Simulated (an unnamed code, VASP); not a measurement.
# P in VASP and in the unnamed code

```
CELL_PARAMETERS angstrom
2.40746 0.00000 0.00000
0.00000 2.40746 0.00000
0.00000 0.00000 2.40746
ATOMIC_POSITIONS crystal
P 0.00000 0.00000 0.00000
```

Alike in both runs: functional LDA; k mesh 12 × 12 × 12; occupations fermi-dirac, width 0.1 eV; no spin polarisation.

The unnamed code relaxed the structure, and its values are those at the end. VASP's run is a single point on that final structure, the one shown.

|  | VASP | unnamed code |
| --- | --- | --- |
| version | VASP 6.6.1 | unnamed code |
| potentials or method | VASP PAW LDA potentials, release 64 (P), cutoff 520 eV | plane waves (420 eV) with PAW, scalar-relativistic |
| valence electrons in the cell | 5 | 5 |

The unnamed code gave:

| Quantity | Value |
| --- | --- |
| pressure (GPa) | 0.0 |

Problem. What did VASP give for the same quantities?

Solution. Pressure (GPa): -0.2.

LDA's correlation is that of Perdew and Zunger in VASP and of Perdew and Wang (1992) in the unnamed code.

How long it took:

- unnamed code: 2 s of wall time on 2 threads of an Arm Neoverse V2, started by `dft run input.yaml --threads 2 --pin off --max-ram 5120MiB --backend cpu --events-out ev --progress --plain --runs-dir out`.

Each time is that of a single run on a shared host, so it is rough. The unnamed code's time covers its whole relaxation, of 6 steps. The unnamed code was a development build.
